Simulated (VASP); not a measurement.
Nb:

```xyz
1
Lattice="1.5777 0.9109 2.0373 -1.5777 0.9109 2.0373 0.0000 -1.8218 2.0373" Properties=species:S:1:pos:R:3 pbc="T T T"
Nb    0.0000    0.0000    0.0000
```

| Quantity | Value |
| --- | --- |
| Program | VASP 6.6.1 |
| Task | relaxation of cell and atoms |
| Functional | PBEsol |
| Potentials or basis | VASP PAW PBE potentials, release 64 (Nb_sv) |
| Cutoff | 500 eV |
| k mesh | 6 × 6 × 6 |
| Occupations | gaussian, width 0.1 eV |
| Spin | no spin polarisation |

At the start: pressure 4.9 GPa; volume 17.57 Å³/atom.

Task: Where does the relaxation end?

Result: Over 7 steps the energy falls by 29.8 meV/atom and the volume is 18.03 Å³/atom (+2.7 %); space group R-3m (No. 166, to 0.05 Å).

Step by step:
```csv
step,energy change (eV),largest force (eV/Å),pressure (GPa),volume (Å³)
1,0.0000,0.0000,4.89,17.57
2,-0.0042,0.0000,-8.26,18.94
3,-0.0254,0.0000,-2.26,18.30
4,-0.0278,0.0000,0.70,17.94
5,-0.0297,0.0000,-0.54,18.09
6,-0.0296,0.0000,0.71,17.97
7,-0.0298,0.0000,0.02,18.03
```

Final structure:
```yaml
crystal:
  lattice:
    - [1.56629, 0.90430, 2.12193]
    - [-1.56629, 0.90430, 2.12193]
    - [0.00000, -1.80859, 2.12193]
  atoms:
    - { symbol: Nb, position: [0.00000, 0.00000, 0.00000] }
```

Caveat: the k points lie up to 0.42 Å⁻¹ apart in the final cell; the PAW data sets were made with another functional, which shifts forces and pressure a little.

Time and hardware: the PBEsol cell relaxation behind this took 24 s of wall time on one MPI rank of Intel Xeon Platinum 8488C (Sapphire Rapids). Command: `mpirun -np 1 vasp_std > vasp.out`. The host was shared with other jobs, which can slow a run.
